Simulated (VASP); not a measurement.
# Li (R-3m) in VASP: further runs

Runs on Li. Level: PBEsol. Tasks: single point.

All numbers are computed with VASP 6.6.1; they aren't measurements. Logs are shortened: lines on timing, memory, paths and dates and some standing lists are left out, and cuts for length are marked.

## (1) The cell of the first run

Symmetry: R-3m, No. 166, trigonal system. The conventional cell has a = 6.236 Å, b = 6.236 Å, c = 1.909 Å, α = 90.00°, β = 90.00°, γ = 120.00°. Li (site symmetry -3m) has 2 Li at 1.91 Å within 2.5 Å.

## (2) Single point, PBEsol

INCAR reads:

```
SYSTEM = Li
  ALGO = Fast
  EDIFF = 1E-6
  ENCUT = 520
  GGA = PS
  ISIF = 2
  ISMEAR = 0
  LASPH = .TRUE.
  LCHARG = .TRUE.
  LELF = .TRUE.
  LREAL = .FALSE.
  LVHAR = .TRUE.
  LWAVE = .FALSE.
  NBANDS = 8
  NELM = 100
  PREC = Accurate
  SIGMA = 0.15
```

KPOINTS reads:

```
k-points
0
G
  22 22 22
  0 0 0
```

POSCAR reads:

```
Li
1.0
   -2.5723388102      1.8373848644      1.8373848644
    1.8373848644     -2.5723388102      1.8373848644
    1.8373848644      1.8373848644     -2.5723388102
Li
1
Direct
    0.0000000000      0.0000000000      0.0000000000
```

Potentials or basis: VASP PAW PBE potentials, release 64 (Li_sv).

Command:

```sh
> cat potpaw_PBE.64/Li_sv/POTCAR > POTCAR
> mpirun -np 1 vasp_std > vasp.out
```

OUTCAR:

```text
SYSTEM = Li
   EDIFF = 1E-6
   ENCUT = 520
   GGA = PS
   ISIF = 2
   ISMEAR = 0
   LASPH = .TRUE.
   LREAL = .FALSE.
   NELM = 100
   PREC = Accurate

 ion  position               nearest neighbor table
   1  0.000  0.000  0.000-

  LATTYP: Found a trigonal (rhomboedric) cell.
 ALAT       =     3.6563497144
 COS(alpha) =    -0.4545454545

  Lattice vectors:

 A1 = (  -2.5723388102,   1.8373848644,   1.8373848644)
 A2 = (   1.8373848644,  -2.5723388102,   1.8373848644)
 A3 = (   1.8373848644,   1.8373848644,  -2.5723388102)

Analysis of symmetry for initial positions (statically):
=====================================================================
 Subroutine PRICEL returns:
 Original cell was already a primitive cell.

 Routine SETGRP: Setting up the symmetry group for a
 trigonal (rhombohedral) supercell.

 Subroutine GETGRP returns: Found 12 space group operations
 (whereof 12 operations were pure point group operations)
 out of a pool of 12 trial point group operations.

The static configuration has the point symmetry D_3d.

Analysis of symmetry for dynamics (positions and initial velocities):
=====================================================================
 Subroutine PRICEL returns:
 Original cell was already a primitive cell.

 Routine SETGRP: Setting up the symmetry group for a
 trigonal (rhombohedral) supercell.

 Subroutine GETGRP returns: Found 12 space group operations
 (whereof 12 operations were pure point group operations)
 out of a pool of 12 trial point group operations.

The dynamic configuration has the point symmetry D_3d.

 Subroutine INISYM returns: Found 12 space group operations
 (whereof 12 operations are pure point group operations),
 and found     1 'primitive' translations

----------------------------------------------------------------------------------------

                                     Primitive cell

  volume of cell :      21.4375

  direct lattice vectors                    reciprocal lattice vectors
    -2.572338810  1.837384864  1.837384864     0.151181053  0.377952631  0.377952631
     1.837384864 -2.572338810  1.837384864     0.377952631  0.151181053  0.377952631
     1.837384864  1.837384864 -2.572338810     0.377952631  0.377952631  0.151181053

  length of vectors
     3.656349714  3.656349714  3.656349714     0.555474656  0.555474656  0.555474656

  position of ions in fractional coordinates (direct lattice)
[... 78 lines left out ...]
   LREAL  =      F    real-space projection
   EDIFFG = 0.1E-04   stopping-criterion for IOM
   NSW    =      0    number of steps for IOM
   IBRION =     -1    ionic relax: 0-MD 1-quasi-New 2-CG
   NFREE  =      0    steps in history (QN), initial steepest desc. (CG)
   ISIF   =      2    stress and relaxation
   ISYM   =      2    0-nonsym 1-usesym 2-fastsym
   POTIM  = 0.5000    time-step for ionic-motion
   TEBEG  =    0.0;   TEEND  =   0.0 temperature during run
   PSTRESS=    0.0 pullay stress
   NELECT =       3.0000    total number of electrons
   NUPDOWN=      -1.0000    fix difference up-down
   EMIN   =  10.00;   EMAX   =-10.00  energy-range for DOS
   EFERMI =   0.00;   METHOD = LEGACY
   ISMEAR =     0;   SIGMA  =   0.15  broadening in eV -4-tet -1-fermi 0-gaus
   EFERMI_NEDOS =   21; number of points for ismear=-14 and -15
   IALGO  =     68    algorithm
   IMIX   =      4    mixing-type and parameters
     AMIX     =   0.40;   BMIX     =  1.00
     AMIX_MAG =   1.60;   BMIX_MAG =  1.00
  volume/ion in A,a.u.               =      21.44       144.67
  Fermi-wavevector in a.u.,A,eV,Ry     =   0.849944  1.606162  9.828924  0.722406
  Thomas-Fermi vector in A             =   1.965845
   LORBIT       =      0    0 simple, 1 ext, 2 COOP (PROOUT), +10 PAW based schemes
   GGA     = PS    functional components
   LHFCALC =     F    Hartree Fock is set to
   AEXX    =    0.0000 exact exchange contribution
   IVDW    =     0    specifies the selected vdW correction
   LEPSILON=     F    determine dielectric tensor
   LRPA    =     F    only Hartree local field effects (RPA)
 non-spin polarized calculation
 RMM-DIIS sequential band-by-band and
 Gauss-broadening in eV      SIGMA  =   0.15
  energy-cutoff  :      520.00
  volume of cell :       21.44
 maximum number of plane-waves:       599
   NGX = 13   NGY = 13   NGZ = 13

 number of electron       2.9999994 magnetization

 Free energy of the ion-electron system (eV)
  ---------------------------------------------------
  ext. energy  EPLUGINS =         0.00000000
  ---------------------------------------------------
  free energy    TOTEN  =        -1.04336528 eV

  energy without entropy =       -1.04049995  energy(sigma->0) =       -1.04193262

 E-fermi :   0.7223     XC(G=0):  -6.8723

 val. band max:        0.7145745238   @ k =  -0.3182   0.5000   0.0455
 cond. band min:       0.7230222870   @ k =   0.4091   0.4091   0.3182
 fundamental gap:      0.0084477631
 Fermi energy:         0.7223495265

 k-point     1 :       0.0000    0.0000    0.0000
  band No.  band energies     occupation
      1     -47.4630      2.00000
      2      -2.8681      2.00000
      3       6.7018      0.00000
      4       6.7018      0.00000
      5      11.3981      0.00000
      6      11.3981      0.00000
      7      12.6313      0.00000
      8      15.4116      0.00000
[... 243 lines left out ...]
 k-point    24 :      -0.4545    0.0455   -0.0000
  band No.  band energies     occupation
      1     -47.0430      2.00000
      2       2.6644      0.00000
      3       8.0067      0.00000
      4      10.8444      0.00000
      5      12.0563      0.00000
      6      16.2360      0.00000
      7      16.7483      0.00000
      8      18.6917      0.00000

 [... further k-points ...]

------------------------ aborting loop because EDIFF is reached ----------------------------------------

  FORCE on cell =-STRESS in cart. coord.  units (eV):
  Direction    XX          YY          ZZ          XY          YZ          ZX
  --------------------------------------------------------------------------------------
  -------------------------------------------------------------------------------------
  Total        0.2195309      0.2195309      0.2195309      1.6683914      1.6683914      1.6683914
  in kB       16.4071111     16.4071111     16.4071111    124.6907949    124.6907949    124.6907949
  external PRESSURE =      16.4071111 kB  Pullay stress =       0.0000000 kB

 VOLUME and BASIS-vectors are now :
 -----------------------------------------------------------------------------
  energy-cutoff  :      520.00
  volume of cell :       21.44
      direct lattice vectors                 reciprocal lattice vectors
    -2.572338810  1.837384864  1.837384864     0.151181053  0.377952631  0.377952631
     1.837384864 -2.572338810  1.837384864     0.377952631  0.151181053  0.377952631
     1.837384864  1.837384864 -2.572338810     0.377952631  0.377952631  0.151181053

 POSITION                                       TOTAL-FORCE (eV/Angst)
 -----------------------------------------------------------------------------------
      0.00000      0.00000      0.00000         0.000000     -0.000000      0.000000
 -----------------------------------------------------------------------------------
    total drift:                               -0.000000     -0.000000      0.000000

  FREE ENERGIE OF THE ION-ELECTRON SYSTEM (eV)
  ---------------------------------------------------
  free  energy   TOTEN  =        -1.0433652836 eV

  energy  without entropy=       -1.0404999465  energy(sigma->0) =       -1.04193262
```

OSZICAR:

```text
N       E                     dE             d eps       ncg     rms          rms(c)
DAV:   1     0.663712175271E+00    0.66371E+00   -0.72810E+02 16504   0.265E+02
DAV:   2    -0.101353947145E+01   -0.16773E+01   -0.16519E+01 23616   0.334E+01
DAV:   3    -0.105289859536E+01   -0.39359E-01   -0.39286E-01 18448   0.371E+00
DAV:   4    -0.105354682787E+01   -0.64823E-03   -0.64796E-03 24336   0.422E-01
DAV:   5    -0.105355043939E+01   -0.36115E-05   -0.36115E-05 19552   0.240E-02    0.491E-01
RMM:   6    -0.104678945143E+01    0.67610E-02   -0.62939E-04 22183   0.155E-01    0.281E-01
RMM:   7    -0.104325122413E+01    0.35382E-02   -0.31850E-03 26407   0.332E-01    0.685E-02
RMM:   8    -0.104333374345E+01   -0.82519E-04   -0.54709E-04 26309   0.139E-01    0.992E-03
RMM:   9    -0.104335849620E+01   -0.24753E-04   -0.15286E-04 27438   0.761E-02    0.113E-02
RMM:  10    -0.104336569747E+01   -0.72013E-05   -0.42686E-05 27374   0.418E-02    0.187E-02
RMM:  11    -0.104336898594E+01   -0.32885E-05   -0.15986E-05 26249   0.259E-02    0.233E-02
RMM:  12    -0.104336593631E+01    0.30496E-05   -0.36828E-06 23459   0.136E-02    0.137E-02
RMM:  13    -0.104336528356E+01    0.65276E-06   -0.11468E-06 18597   0.712E-03
   1 F= -.10433653E+01 E0= -.10419326E+01  d E =-.286534E-02
```

It took 3.8 min on 1 thread of Intel Xeon Platinum 8375C at 2.90GHz (Ice Lake), shared host; peak memory 0.26 GiB.

What came out:

```
Free energy            : -1.0434 eV
Band gap on the k mesh : zero (an odd number of electrons rules out a gap without spin polarisation)
```

Caveat: the cutoff is under 1.25 times the usual one of these potentials, so pressure, stress and relaxed cells hold a basis-set (Pulay) error; the PAW data sets were made with another functional, which shifts forces and pressure a little.

## (3) Single point, PBEsol

INCAR reads:

```
PREC = Accurate
ENCUT = 520
EDIFF = 1E-7
ISMEAR = 0
SIGMA = 0.15
LREAL = F
LASPH = T
NELM = 80
ALGO = Fast
ISIF = 2
LWAVE = F
LCHARG = F
GGA = PS
NBANDS = 8
```

KPOINTS reads:

```
regular mesh
0
Gamma
  22 22 22
```

POSCAR reads:

```
Li
1.0
   -2.1512616852      1.7720119049      1.7720119049
    1.7720119049     -2.1512616852      1.7720119049
    1.7720119049      1.7720119049     -2.1512616852
Li
1
Direct
    0.0000000000      0.0000000000      0.0000000000
```

Potentials or basis: VASP PAW PBE potentials, release 64 (Li_sv).

Command:

```sh
> cat potpaw_PBE.64/Li_sv/POTCAR > POTCAR
> mpirun -np 1 vasp_std > vasp.out
```

OUTCAR:

```text
PREC = Accurate
   ENCUT = 520
   EDIFF = 1E-7
   ISMEAR = 0
   LREAL = F
   LASPH = T
   NELM = 80
   ISIF = 2
   GGA = PS

 ion  position               nearest neighbor table
   1  0.000  0.000  0.000-

  LATTYP: Found a trigonal (rhomboedric) cell.
 ALAT       =     3.3027230009
 COS(alpha) =    -0.4110840653

  Lattice vectors:

 A1 = (  -2.1512616852,   1.7720119049,   1.7720119049)
 A2 = (   1.7720119049,  -2.1512616852,   1.7720119049)
 A3 = (   1.7720119049,   1.7720119049,  -2.1512616852)

Analysis of symmetry for initial positions (statically):
=====================================================================
 Subroutine PRICEL returns:
 Original cell was already a primitive cell.

 Routine SETGRP: Setting up the symmetry group for a
 trigonal (rhombohedral) supercell.

 Subroutine GETGRP returns: Found 12 space group operations
 (whereof 12 operations were pure point group operations)
 out of a pool of 12 trial point group operations.

The static configuration has the point symmetry D_3d.

Analysis of symmetry for dynamics (positions and initial velocities):
[... 162 lines left out ...]
 cond. band min:       0.4596295207   @ k =   0.2727   0.1364   0.0000
 fundamental gap:      0.0063278137
 Fermi energy:         0.4535144697

 k-point     1 :       0.0000    0.0000    0.0000
  band No.  band energies     occupation
      1     -45.9007      2.00000
      2      -2.9704      2.00000
      3      10.8904      0.00000
      4      10.8904      0.00000
      5      15.0185      0.00000
      6      15.0185      0.00000
      7      15.9933      0.00000
      8      17.5326      0.00000
[... 243 lines left out ...]
 k-point    24 :      -0.4545    0.0455   -0.0000
  band No.  band energies     occupation
      1     -45.8326      2.00000
      2       1.2347      0.00000
      3       6.3174      0.00000
      4       9.6566      0.00000
      5      10.6295      0.00000
      6      14.7941      0.00000
      7      15.9563      0.00000
      8      18.7953      0.00000

 [... further k-points ...]

------------------------ aborting loop because EDIFF is reached ----------------------------------------

  FORCE on cell =-STRESS in cart. coord.  units (eV):
  Direction    XX          YY          ZZ          XY          YZ          ZX
  --------------------------------------------------------------------------------------
  -------------------------------------------------------------------------------------
  Total       -0.0689805     -0.0689805     -0.0689805      0.5746138      0.5746138      0.5746138
  in kB       -5.1554056     -5.1554056     -5.1554056     42.9449876     42.9449876     42.9449876
  external PRESSURE =      -5.1554056 kB  Pullay stress =       0.0000000 kB

 VOLUME and BASIS-vectors are now :
 -----------------------------------------------------------------------------
  energy-cutoff  :      520.00
  volume of cell :       21.44
      direct lattice vectors                 reciprocal lattice vectors
    -2.151261685  1.772011905  1.772011905     0.069406444  0.324295627  0.324295627
     1.772011905 -2.151261685  1.772011905     0.324295627  0.069406444  0.324295627
     1.772011905  1.772011905 -2.151261685     0.324295627  0.324295627  0.069406444

 POSITION                                       TOTAL-FORCE (eV/Angst)
 -----------------------------------------------------------------------------------
      0.00000      0.00000      0.00000        -0.000000     -0.000000      0.000000
 -----------------------------------------------------------------------------------
    total drift:                               -0.000000     -0.000000     -0.000000

  FREE ENERGIE OF THE ION-ELECTRON SYSTEM (eV)
  ---------------------------------------------------
  free  energy   TOTEN  =        -1.8006727807 eV

  energy  without entropy=       -1.7961130244  energy(sigma->0) =       -1.79839290
```

OSZICAR:

```text
N       E                     dE             d eps       ncg     rms          rms(c)
DAV:   1    -0.666917091807E-01   -0.66692E-01   -0.70095E+02 16528   0.258E+02
DAV:   2    -0.177605871484E+01   -0.17094E+01   -0.16793E+01 24192   0.339E+01
DAV:   3    -0.180423199367E+01   -0.28173E-01   -0.28116E-01 18624   0.317E+00
DAV:   4    -0.180489745712E+01   -0.66546E-03   -0.66545E-03 24936   0.343E-01
DAV:   5    -0.180489963302E+01   -0.21759E-05   -0.21759E-05 19312   0.150E-02    0.432E-01
RMM:   6    -0.180210449811E+01    0.27951E-02   -0.36437E-04 22564   0.112E-01    0.255E-01
RMM:   7    -0.180061058028E+01    0.14939E-02   -0.18749E-03 26746   0.237E-01    0.407E-02
RMM:   8    -0.180064981680E+01   -0.39237E-04   -0.25819E-04 26738   0.997E-02    0.629E-03
RMM:   9    -0.180066624690E+01   -0.16430E-04   -0.10916E-04 27432   0.648E-02    0.666E-03
RMM:  10    -0.180067248945E+01   -0.62426E-05   -0.37260E-05 27829   0.400E-02    0.126E-02
RMM:  11    -0.180067443120E+01   -0.19417E-05   -0.14225E-05 27499   0.261E-02    0.137E-02
RMM:  12    -0.180067420642E+01    0.22478E-06   -0.44526E-06 26240   0.152E-02    0.111E-02
RMM:  13    -0.180067383059E+01    0.37584E-06   -0.15899E-06 23205   0.910E-03    0.901E-03
RMM:  14    -0.180067309003E+01    0.74056E-06   -0.36597E-07 23317   0.496E-03    0.432E-03
RMM:  15    -0.180067283498E+01    0.25505E-06   -0.11569E-07 19830   0.269E-03    0.177E-03
RMM:  16    -0.180067278075E+01    0.54229E-07   -0.36111E-08 16654   0.131E-03
   1 F= -.18006728E+01 E0= -.17983929E+01  d E =-.455976E-02
```

It took 5.6 min on 1 thread of Intel Xeon Platinum 8375C at 2.90GHz (Ice Lake), shared host; peak memory 0.26 GiB.

What came out:

```yaml
Free_energy: -1.8007 eV
Band_gap_on_the_k_mesh: zero (an odd number of electrons rules out a gap without spin polarisation)
```

Caveat: the cutoff is under 1.25 times the usual one of these potentials, so pressure, stress and relaxed cells hold a basis-set (Pulay) error; the PAW data sets were made with another functional, which shifts forces and pressure a little.

## (4) Single point, PBEsol

INCAR reads:

```
SYSTEM = Li
PREC = Accurate ; ENCUT = 520
EDIFF = 1E-6 ; ISMEAR = 0
SIGMA = 0.15 ; LREAL = .FALSE.
LASPH = .TRUE. ; NELM = 100
ALGO = Fast ; ISIF = 2
LWAVE = .FALSE. ; LCHARG = .FALSE.
GGA = PS ; NBANDS = 8
```

KPOINTS reads:

```
Automatic mesh
0
G
  22 22 22
  0 0 0
```

POSCAR reads:

```
Li
1.0
   -1.3473389156      1.7739095376      1.7739095376
    1.7739095376     -1.3473389156      1.7739095376
    1.7739095376      1.7739095376     -1.3473389156
Li
1
Direct
    0.0000000000      0.0000000000      0.0000000000
```

Command:

```sh
> cat potpaw_PBE.64/Li_sv/POTCAR > POTCAR
> mpirun -np 1 vasp_std > vasp.out
```

Wall time 93 s (1 thread of Intel Xeon Platinum 8375C at 2.90GHz (Ice Lake), shared host); peak memory 0.24 GiB.

It converged, with:

```
Free energy            : -1.9021 eV
Band gap on the k mesh : zero (an odd number of electrons rules out a gap without spin polarisation)
```

Levels at points of the mesh, in eV from the Fermi level:
```tsv
k point	band 1	band 2	band 3	band 4	band 5	band 6
(0.00, 0.00, 0.00)	-46.13	-3.43	11.69	12.92	12.92	15.08
(0.50, 0.00, 0.00)	-46.11	-0.43	2.17	12.10	13.01	15.02
(0.50, 0.50, 0.00)	-46.10	1.44	4.56	5.85	9.79	14.36
(0.50, 0.50, 0.50)	-46.09	5.29	5.29	6.86	8.16	8.16
```

Caveat: the cutoff is under 1.25 times the usual one of these potentials, so pressure, stress and relaxed cells hold a basis-set (Pulay) error; the PAW data sets were made with another functional, which shifts forces and pressure a little.

## (5) Single point, PBEsol

INCAR reads:

```
  PREC = Accurate
  ENCUT = 520
  EDIFF = 1E-6
  ISMEAR = 0
  SIGMA = 0.15
  LREAL = F
  LASPH = T
  NELM = 60
  ALGO = Fast
  ISIF = 2
  LWAVE = F
  LCHARG = F
  GGA = PS
  NBANDS = 8
```

KPOINTS reads:

```
Automatic mesh
0
Gamma
  22 22 22
```

POSCAR reads:

```
Li
1.0
   -2.3515016846      1.7982071706      1.7982071706
    1.7982071706     -2.3515016846      1.7982071706
    1.7982071706      1.7982071706     -2.3515016846
Li
1
Direct
    0.0000000000      0.0000000000      0.0000000000
```

Command:

```sh
> cat potpaw_PBE.64/Li_sv/POTCAR > POTCAR
> mpirun -np 1 vasp_std > vasp.out
```

Wall time 3.9 min (1 thread of Intel Xeon Platinum 8375C at 2.90GHz (Ice Lake), shared host); peak memory 0.26 GiB.

Results (log left out):

| Quantity | Value |
| --- | --- |
| Free energy | -1.5330 eV |
| Band gap on the k mesh | zero (an odd number of electrons rules out a gap without spin polarisation) |

Levels at points of the mesh, in eV from the Fermi level:
```
           k point  band 1  band 2  band 3  band 4  band 5
(0.00, 0.00, 0.00)  -46.98   -3.45    8.32    8.32   12.64
(0.50, 0.00, 0.00)  -46.80    2.13    6.34    9.35   11.66
(0.50, 0.50, 0.00)  -46.98   -1.01    1.29    5.76    9.94
(0.50, 0.50, 0.50)  -46.80    3.92    7.77    7.77    9.15
```

Caveat: the cutoff is under 1.25 times the usual one of these potentials, so pressure, stress and relaxed cells hold a basis-set (Pulay) error; the PAW data sets were made with another functional, which shifts forces and pressure a little.

## (6) Overview

```csv
cell,further INCAR settings,gap on the mesh (eV)
"a = 3.656 Å, angles 117.0°, 1 atom",ALGO = Fast; EDIFF = 1e-06; NBANDS = 8,none
"a = 3.303 Å, angles 114.3°, 1 atom",ALGO = Fast; EDIFF = 1e-07; NBANDS = 8,none
"a = 2.848 Å, angles 101.6°, 1 atom",ALGO = Fast; EDIFF = 1e-06; NBANDS = 8,none
"a = 3.464 Å, angles 115.8°, 1 atom",ALGO = Fast; EDIFF = 1e-06; NBANDS = 8,none
```

Alike in all rows: task single point; level PBEsol; potentials or basis VASP PAW PBE potentials, release 64 (Li_sv); no spin polarisation; k mesh 22 × 22 × 22; cutoff (eV) 520; smearing gaussian 0.15 eV.

Caveats: the cutoff is under 1.25 times the usual one of these potentials, so pressure, stress and relaxed cells hold a basis-set (Pulay) error; the PAW data sets were made with another functional, which shifts forces and pressure a little.

Absolute energies hang on the potentials; compare differences alone.
